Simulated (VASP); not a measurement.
# Sb in VASP: single point with PBE+D4

Aim: the single point of Sb with PBE+D4.

Everything below comes from runs of VASP 6.6.1. Logs are shortened: lines on timing, memory, paths and dates and some standing lists are left out, and cuts for length are marked.

**1. The cell of the first run**

The cell holds a sheet with vacuum, 2 atoms: a = 4.080 Å, b = 4.080 Å, c = 15.650 Å, α = 90.00°, β = 90.00°, γ = 120.00°.

**2. Single point, PBE+D4**

Input file INCAR:

```
SYSTEM = Sb
  ALGO = Normal
  DIPOL = 0.5 0.5 0.500
  EDIFF = 1E-6
  ENCUT = 400
  GGA = PE
  GGA_COMPAT = .FALSE.
  IDIPOL = 3
  ISIF = 2
  ISMEAR = 0
  IVDW = 13
  LASPH = .TRUE.
  LCHARG = .TRUE.
  LDIPOL = .TRUE.
  LELF = .TRUE.
  LREAL = .FALSE.
  LVACPOTAV = .TRUE.
  LVHAR = .TRUE.
  LWAVE = .FALSE.
  NBANDS = 12
  NELM = 120
  NELMDL = -8
  PREC = Accurate
  SIGMA = 0.03
```

Input file KPOINTS:

```
k-points
0
G
  12 12 1
  0 0 0
```

Input file POSCAR:

```
Sb
1.0
    4.0800000000      0.0000000000      0.0000000000
   -2.0400000000      3.5333836474      0.0000000000
    0.0000000000      0.0000000000     15.6500000000
Sb
2
Direct
    0.3333330000      0.6666670000      0.4472843450
    0.6666670000      0.3333330000      0.5527156550
```

Potentials or basis: VASP PAW PBE potentials, release 64 (Sb).

The run is started by

```sh
> cat potpaw_PBE.64/Sb/POTCAR > POTCAR
> mpirun -np 1 vasp_std > vasp.out
```

OUTCAR:

```text
SYSTEM = Sb
   EDIFF = 1E-6
   ENCUT = 400
   GGA = PE
   ISIF = 2
   ISMEAR = 0
   IVDW = 13
   LASPH = .TRUE.
   LREAL = .FALSE.
   NELM = 120
   NELMDL = -8
   PREC = Accurate

 ion  position               nearest neighbor table
   1  0.333  0.667  0.447-   2 2.88   2 2.88   2 2.88
   2  0.667  0.333  0.553-   1 2.88   1 2.88   1 2.88

  LATTYP: Found a hexagonal cell.
 ALAT       =     4.0800000000
 C/A-ratio  =     3.8357843137

  Lattice vectors:

 A1 = (   4.0800000000,   0.0000000000,   0.0000000000)
 A2 = (  -2.0400000000,   3.5333836474,   0.0000000000)
 A3 = (   0.0000000000,   0.0000000000,  15.6500000000)

Analysis of symmetry for initial positions (statically):
=====================================================================
 Subroutine PRICEL returns:
 Original cell was already a primitive cell.

 Routine SETGRP: Setting up the symmetry group for a
 hexagonal supercell.

 Subroutine GETGRP returns: Found 12 space group operations
 (whereof 12 operations were pure point group operations)
 out of a pool of 24 trial point group operations.

The static configuration has the point symmetry D_3d.

Analysis of symmetry for dynamics (positions and initial velocities):
=====================================================================
 Subroutine PRICEL returns:
 Original cell was already a primitive cell.

 Routine SETGRP: Setting up the symmetry group for a
 hexagonal supercell.

 Subroutine GETGRP returns: Found 12 space group operations
 (whereof 12 operations were pure point group operations)
 out of a pool of 24 trial point group operations.

The dynamic configuration has the point symmetry D_3d.

 Subroutine INISYM returns: Found 12 space group operations
 (whereof 12 operations are pure point group operations),
 and found     1 'primitive' translations

----------------------------------------------------------------------------------------

                                     Primitive cell

  volume of cell :     225.6136

  direct lattice vectors                    reciprocal lattice vectors
     4.080000000  0.000000000  0.000000000     0.245098039  0.141507419  0.000000000
    -2.040000000  3.533383647  0.000000000     0.000000000  0.283014838  0.000000000
     0.000000000  0.000000000 15.650000000     0.000000000  0.000000000  0.063897764

  length of vectors
     4.080000000  4.080000000 15.650000000     0.283014838  0.283014838  0.063897764

  position of ions in fractional coordinates (direct lattice)
     0.333333000  0.666667000  0.447284345
     0.666667000  0.333333000  0.552715655

  ion indices of the primitive-cell ions
[... 86 lines left out ...]
   IALGO  =     38    algorithm
   IMIX   =      4    mixing-type and parameters
     AMIX     =   0.40;   BMIX     =  1.00
     AMIX_MAG =   1.60;   BMIX_MAG =  1.00
  volume/ion in A,a.u.               =     112.81       761.26
  Fermi-wavevector in a.u.,A,eV,Ry     =   0.579366  1.094843  4.567000  0.335665
  Thomas-Fermi vector in A             =   1.623044
   LORBIT       =      0    0 simple, 1 ext, 2 COOP (PROOUT), +10 PAW based schemes
   GGA     = PE    functional components
   LHFCALC =     F    Hartree Fock is set to
   AEXX    =    0.0000 exact exchange contribution
   IVDW    =    13    specifies the selected vdW correction
   LEPSILON=     F    determine dielectric tensor
   LRPA    =     F    only Hartree local field effects (RPA)
 non-spin polarized calculation
 Gauss-broadening in eV      SIGMA  =   0.03
  energy-cutoff  :      400.00
  volume of cell :      225.61
 maximum number of plane-waves:      4137
 NGX is ok and might be reduce to    28

 dipolmoment           0.000000      0.000000     -0.000000 electrons x Angstroem

 number of electron      10.0000000 magnetization

 dipolmoment           0.000000      0.000000      0.000000 electrons x Angstroem

 Free energy of the ion-electron system (eV)
  ---------------------------------------------------
  ext. energy  EPLUGINS =         0.00000000
  ---------------------------------------------------
  free energy    TOTEN  =        -8.10329233 eV

  energy without entropy =       -8.10329233  energy(sigma->0) =       -8.10329233

 E-fermi :  -1.5587     XC(G=0):  -3.4530

 val. band max:       -1.7023524500   @ k =   0.0000   0.0000   0.0000
 cond. band min:      -0.4967585017   @ k =   0.3333   0.0000   0.0000
 fundamental gap:      1.2055939483
 Fermi energy:        -1.5586808886

 k-point     1 :       0.0000    0.0000    0.0000
  band No.  band energies     occupation
      1     -13.1430      2.00000
      2      -8.1041      2.00000
      3      -2.4327      2.00000
      4      -1.7024      2.00000
      5      -1.7024      2.00000
      6      -0.0850      0.00000
      7       1.0904      0.00000
      8       1.0905      0.00000
      9       2.5981      0.00000
     10       2.6693      0.00000
     11       4.2319      0.00000
     12       5.1096      0.00000
[... 256 lines left out ...]
 k-point    19 :       0.3333    0.3333    0.0000
  band No.  band energies     occupation
      1     -10.2623      2.00000
      2     -10.2622      2.00000
      3      -5.3441      2.00000
      4      -3.5873      2.00000
      5      -3.5872      2.00000
      6      -0.3162      0.00000
      7       1.8255      0.00000
      8       1.8256      0.00000
      9       4.8362      0.00000
     10       5.6050      0.00000
     11       5.6050      0.00000
     12       6.0642      0.00000

------------------------ aborting loop because EDIFF is reached ----------------------------------------

  DFT-D4 for vdW energy calculation

  Edisp (eV):   -0.54943

  FORCE on cell =-STRESS in cart. coord.  units (eV):
  Direction    XX          YY          ZZ          XY          YZ          ZX
  --------------------------------------------------------------------------------------
  -------------------------------------------------------------------------------------
  Total      -0.19669    -0.19669     0.05493     0.00000    -0.00000     0.00000
  in kB      -1.39680    -1.39680     0.39006     0.00000    -0.00000     0.00000
  external pressure =       -0.80 kB  Pullay stress =        0.00 kB

 VOLUME and BASIS-vectors are now :
 -----------------------------------------------------------------------------
  energy-cutoff  :      400.00
  volume of cell :      225.61
      direct lattice vectors                 reciprocal lattice vectors
     4.080000000  0.000000000  0.000000000     0.245098039  0.141507419  0.000000000
    -2.040000000  3.533383647  0.000000000     0.000000000  0.283014838  0.000000000
     0.000000000  0.000000000 15.650000000     0.000000000  0.000000000  0.063897764

 POSITION                                       TOTAL-FORCE (eV/Angst)
 -----------------------------------------------------------------------------------
     -0.00000      2.35559      7.00000        -0.000000      0.000000     -0.034467
      2.04000      1.17779      8.65000         0.000000     -0.000000      0.034467
 -----------------------------------------------------------------------------------
    total drift:                                0.000000     -0.000000      0.000000

  FREE ENERGIE OF THE ION-ELECTRON SYSTEM (eV)
  ---------------------------------------------------
  free  energy   TOTEN  =        -8.6527226568 eV

  energy  without entropy=       -8.6527226568  energy(sigma->0) =       -8.65272266

 vacuum level on the upper side and lower side of the slab         3.054         3.054
```

stdout:

```text
POSCAR found type information on POSCAR Sb
 POSCAR found :  1 types and       2 ions
 scaLAPACK will be used
 LDA part: xc-table for (Slater+PW92), standard interpolation
 POSCAR, INCAR and KPOINTS ok, starting setup
 FFT: planning ... GRIDC
 FFT: planning ... GRID_SOFT
 FFT: planning ... GRID
 WAVECAR not read
 entering main loop
 -----------------------------------------------------------------------------
|                                                                             |
|           W    W    AA    RRRRR   N    N  II  N    N   GGGG   !!!           |
|           W    W   A  A   R    R  NN   N  II  NN   N  G    G  !!!           |
|           W    W  A    A  R    R  N N  N  II  N N  N  G       !!!           |
|           W WW W  AAAAAA  RRRRR   N  N N  II  N  N N  G  GGG   !            |
|           WW  WW  A    A  R   R   N   NN  II  N   NN  G    G                |
|           W    W  A    A  R    R  N    N  II  N    N   GGGG   !!!           |
|                                                                             |
|     Did not find any points to average over, which means that no vacuum     |
|     field-free region was found. Please increase the size of  your cell     |
|     in the dimension of the dipole correction to obtain accurate            |
|     workfunction values.                                                    |
|                                                                             |
 -----------------------------------------------------------------------------
```

It took 45 s on 1 thread of Intel Xeon (Emerald Rapids), shared host; peak memory 0.28 GiB.

What came out:

- Free energy: -8.6527 eV
- Largest force: 0.034 eV/Å
- Band gap on the k mesh: 1.21 eV (least direct gap 1.62 eV)
- Dispersion energy per atom: -0.275 eV

Forces in eV/Å, atoms in the order of the input:
```
Sb   0.000  0.000 -0.034
Sb   0.000  0.000  0.034
```

Caveat: spin-orbit coupling is left out, which moves the levels of the heavy elements.
